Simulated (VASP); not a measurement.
# CdSe (P6_3mc) in VASP: single point with PBE

Aim: the single point of CdSe with PBE.

All numbers are computed with VASP 6.6.1; they aren't measurements. Logs are shortened: lines on timing, memory, paths and dates and some standing lists are left out, and cuts for length are marked.

## Step 1: The cell of the first run

Symmetry: P6_3mc, No. 186, hexagonal system. The conventional cell has a = 4.300 Å, b = 4.300 Å, c = 7.020 Å, α = 90.00°, β = 90.00°, γ = 120.00°. Cd (site symmetry 3m) has 4 Se at 2.61 to 2.70 Å within 3.4 Å. Se (site symmetry 3m) has 4 Cd at 2.61 to 2.70 Å within 3.4 Å.

## Step 2: Single point, PBE

INCAR reads:

```
ALGO = Normal ; EDIFF = 1E-6
ENCUT = 500 ; GGA = PE
GGA_COMPAT = False ; ISIF = 2
ISMEAR = 0 ; LASPH = True
LCHARG = False ; LREAL = False
LWAVE = False ; NBANDS = 26
NELM = 120 ; PREC = Accurate
SIGMA = 0.01
```

KPOINTS reads:

```
k-points
0
Gamma
  6 6 2
```

POSCAR reads:

```
CdSe
1.0
    4.3000000000      0.0000000000      0.0000000000
   -2.1500000000      3.7239090000      0.0000000000
    0.0000000000      0.0000000000      7.0200000000
Cd Se
2 2
Direct
    0.3333333333      0.6666666667      0.0000000000
    0.6666666667      0.3333333333      0.5000000000
    0.3333333333      0.6666666667      0.3850000000
    0.6666666667      0.3333333333      0.8850000000
```

Potentials or basis: VASP PAW PBE potentials, release 64 (Cd, Se).

The run is started by

```
cat potpaw_PBE.64/Cd/POTCAR potpaw_PBE.64/Se/POTCAR > POTCAR
mpirun -np 1 vasp_std > vasp.out
```

OUTCAR:

```text
EDIFF = 1E-6
   ENCUT = 500
   GGA = PE
   ISIF = 2
   ISMEAR = 0
   LASPH = True
   LREAL = False
   NELM = 120
   PREC = Accurate

 ion  position               nearest neighbor table
   1  0.333  0.667  0.000-   4 2.61   4 2.61   4 2.61   3 2.70
   2  0.667  0.333  0.500-   3 2.61   3 2.61   3 2.61   4 2.70
   3  0.333  0.667  0.385-   2 2.61   2 2.61   2 2.61   1 2.70
   4  0.667  0.333  0.885-   1 2.61   1 2.61   1 2.61   2 2.70

  LATTYP: Found a hexagonal cell.
 ALAT       =     4.3000000000
 C/A-ratio  =     1.6325581395

  Lattice vectors:

 A1 = (   4.3000000000,   0.0000000000,   0.0000000000)
 A2 = (  -2.1500000000,   3.7239090000,   0.0000000000)
 A3 = (   0.0000000000,   0.0000000000,   7.0200000000)

Analysis of symmetry for initial positions (statically):
=====================================================================
 Subroutine PRICEL returns:
 Original cell was already a primitive cell.

 Routine SETGRP: Setting up the symmetry group for a
 hexagonal supercell.

 Subroutine GETGRP returns: Found 12 space group operations
 (whereof  6 operations were pure point group operations)
 out of a pool of 24 trial point group operations.

The static configuration has the point symmetry C_3v.
 The point group associated with its full space group is C_6v.

Analysis of symmetry for dynamics (positions and initial velocities):
=====================================================================
 Subroutine PRICEL returns:
 Original cell was already a primitive cell.

 Routine SETGRP: Setting up the symmetry group for a
 hexagonal supercell.

 Subroutine GETGRP returns: Found 12 space group operations
 (whereof  6 operations were pure point group operations)
 out of a pool of 24 trial point group operations.

The dynamic configuration has the point symmetry C_3v.
 The point group associated with its full space group is C_6v.

 Subroutine INISYM returns: Found 12 space group operations
 (whereof  6 operations are pure point group operations),
 and found     1 'primitive' translations

----------------------------------------------------------------------------------------

                                     Primitive cell

  volume of cell :     112.4099
[... 77 lines left out ...]
   LNONCOLLINEAR =      F non collinear calculations
   LSORBIT =      F    spin-orbit coupling
   LASPH  =      T    aspherical Exc in radial PAW
   ENCUT  =  500.0 eV  36.75 Ry    6.06 a.u.   7.84  7.84 12.80*2*pi/ulx,y,z
   NELM   =    120;   NELMIN=  2; NELMDL= -5     # of ELM steps
   EDIFF  = 0.1E-05   stopping-criterion for ELM
   LREAL  =      F    real-space projection
   EDIFFG = 0.1E-04   stopping-criterion for IOM
   NSW    =      0    number of steps for IOM
   IBRION =     -1    ionic relax: 0-MD 1-quasi-New 2-CG
   NFREE  =      0    steps in history (QN), initial steepest desc. (CG)
   ISIF   =      2    stress and relaxation
   ISYM   =      2    0-nonsym 1-usesym 2-fastsym
   POTIM  = 0.5000    time-step for ionic-motion
   TEBEG  =    0.0;   TEEND  =   0.0 temperature during run
   PSTRESS=    0.0 pullay stress
   NELECT =      36.0000    total number of electrons
   NUPDOWN=      -1.0000    fix difference up-down
   EMIN   =  10.00;   EMAX   =-10.00  energy-range for DOS
   EFERMI =   0.00;   METHOD = LEGACY
   ISMEAR =     0;   SIGMA  =   0.01  broadening in eV -4-tet -1-fermi 0-gaus
   EFERMI_NEDOS =   21; number of points for ismear=-14 and -15
   IALGO  =     38    algorithm
   IMIX   =      4    mixing-type and parameters
     AMIX     =   0.40;   BMIX     =  1.00
     AMIX_MAG =   1.60;   BMIX_MAG =  1.00
  volume/ion in A,a.u.               =      28.10       189.64
  Fermi-wavevector in a.u.,A,eV,Ry     =   1.120059  2.116604 17.068938  1.254532
  Thomas-Fermi vector in A             =   2.256702
   LORBIT       =      0    0 simple, 1 ext, 2 COOP (PROOUT), +10 PAW based schemes
   GGA     = PE    functional components
   LHFCALC =     F    Hartree Fock is set to
   AEXX    =    0.0000 exact exchange contribution
   IVDW    =     0    specifies the selected vdW correction
   LEPSILON=     F    determine dielectric tensor
   LRPA    =     F    only Hartree local field effects (RPA)
 non-spin polarized calculation
 Gauss-broadening in eV      SIGMA  =   0.01
  energy-cutoff  :      500.00
  volume of cell :      112.41
 maximum number of plane-waves:      2868
 NGX is ok and might be reduce to    32

 number of electron      35.9999998 magnetization

 Free energy of the ion-electron system (eV)
  ---------------------------------------------------
  ext. energy  EPLUGINS =         0.00000000
  ---------------------------------------------------
  free energy    TOTEN  =       -10.89977290 eV

  energy without entropy =      -10.89977290  energy(sigma->0) =      -10.89977290

 E-fermi :   1.0133     XC(G=0):  -8.8816

 val. band max:        0.9364636028   @ k =   0.0000   0.0000   0.0000
 cond. band min:       1.6394604750   @ k =   0.0000   0.0000   0.0000
 fundamental gap:      0.7029968722
 Fermi energy:         1.0132626701

 k-point     1 :       0.0000    0.0000    0.0000
  band No.  band energies     occupation
      1     -11.6571      2.00000
      2     -11.2911      2.00000
      3      -7.0001      2.00000
      4      -7.0001      2.00000
      5      -6.9446      2.00000
      6      -6.9446      2.00000
[... 395 lines left out ...]
     25       9.7056      0.00000
     26       9.7057      0.00000

------------------------ aborting loop because EDIFF is reached ----------------------------------------

  FORCE on cell =-STRESS in cart. coord.  units (eV):
  Direction    XX          YY          ZZ          XY          YZ          ZX
  --------------------------------------------------------------------------------------
  -------------------------------------------------------------------------------------
  Total        2.8168758      2.8168754      1.3146851      0.0000000      0.0000000     -0.0000000
  in kB       40.1489000     40.1488949     18.7381927      0.0000000      0.0000000     -0.0000000
  external PRESSURE =      33.0119959 kB  Pullay stress =       0.0000000 kB

 VOLUME and BASIS-vectors are now :
 -----------------------------------------------------------------------------
  energy-cutoff  :      500.00
  volume of cell :      112.41
      direct lattice vectors                 reciprocal lattice vectors
     4.300000000  0.000000000  0.000000000     0.232558140  0.134267513  0.000000000
    -2.150000000  3.723909000  0.000000000     0.000000000  0.268535026  0.000000000
     0.000000000  0.000000000  7.020000000     0.000000000  0.000000000  0.142450142

 POSITION                                       TOTAL-FORCE (eV/Angst)
 -----------------------------------------------------------------------------------
     -0.00000      2.48261      0.00000         0.000000      0.000000      0.293389
      2.15000      1.24130      3.51000        -0.000000     -0.000000      0.293389
     -0.00000      2.48261      2.70270         0.000000      0.000000     -0.293389
      2.15000      1.24130      6.21270        -0.000000     -0.000000     -0.293389
 -----------------------------------------------------------------------------------
    total drift:                               -0.000000     -0.000000      0.000057

  FREE ENERGIE OF THE ION-ELECTRON SYSTEM (eV)
  ---------------------------------------------------
  free  energy   TOTEN  =       -10.8997729000 eV

  energy  without entropy=      -10.8997729000  energy(sigma->0) =      -10.89977290
```

OSZICAR:

```text
N       E                     dE             d eps       ncg     rms          rms(c)
DAV:   1     0.236978494133E+03    0.23698E+03   -0.16733E+04   728   0.121E+03
DAV:   2     0.342268806555E+00   -0.23664E+03   -0.22981E+03   834   0.306E+02
DAV:   3    -0.115635840509E+02   -0.11906E+02   -0.11852E+02   874   0.689E+01
DAV:   4    -0.116534347977E+02   -0.89851E-01   -0.89807E-01   790   0.571E+00
DAV:   5    -0.116540230533E+02   -0.58826E-03   -0.58824E-03   832   0.438E-01    0.887E+00
DAV:   6    -0.109346327538E+02    0.71939E+00   -0.12388E+00   854   0.110E+01    0.696E+00
DAV:   7    -0.109011432893E+02    0.33489E-01   -0.53719E-01   762   0.373E+00    0.258E+00
DAV:   8    -0.108994091822E+02    0.17341E-02   -0.56209E-02   760   0.238E+00    0.395E-01
DAV:   9    -0.108995298017E+02   -0.12062E-03   -0.72604E-03   774   0.974E-01    0.113E-01
DAV:  10    -0.108996822563E+02   -0.15245E-03   -0.81431E-04   778   0.309E-01    0.736E-02
DAV:  11    -0.108997731740E+02   -0.90918E-04   -0.19731E-04   744   0.795E-02    0.282E-02
DAV:  12    -0.108997713703E+02    0.18037E-05   -0.35168E-05   844   0.630E-02    0.907E-03
DAV:  13    -0.108997726693E+02   -0.12990E-05   -0.10436E-05   748   0.304E-02    0.354E-03
DAV:  14    -0.108997729000E+02   -0.23069E-06   -0.60233E-07   548   0.392E-03
   1 F= -.10899773E+02 E0= -.10899773E+02  d E =-.380131E-29
```

Wall time 13 s (1 thread of Intel Xeon 8481C, shared host); peak memory 0.23 GiB.

Results:

| Quantity | Value |
| --- | --- |
| Free energy | -10.8998 eV |
| Pressure | 3.3 GPa |
| Largest force | 0.293 eV/Å |
| Band gap on the k mesh | 0.70 eV |

Forces in eV/Å, atoms in the order of the input:
```
Cd   0.000  0.000  0.293
Cd   0.000  0.000  0.293
Se   0.000  0.000 -0.293
Se   0.000  0.000 -0.293
```

Levels at points of the mesh, in eV from the valence-band top:
```tsv
k point	band 15	band 16	band 17	band 18	band 19	band 20	band 21	band 22
(0.00, 0.00, 0.00)	-0.72	-0.01	0.00	0.00	0.70	2.12	5.88	5.88
(0.50, 0.00, 0.00)	-2.56	-1.86	-1.24	-0.83	3.23	3.30	4.81	6.16
(0.00, 0.00, 0.50)	-0.37	-0.37	-0.37	-0.37	2.34	2.34	5.83	5.83
(0.50, 0.00, 0.50)	-1.38	-1.38	-1.29	-1.29	2.99	2.99	4.78	4.78
```

Caveat: the k points lie up to 0.45 Å⁻¹ apart; semilocal functionals underestimate gaps, and a narrow one can read as zero. Expect the measured gap to be larger: semilocal functionals such as PBE lack the derivative discontinuity.
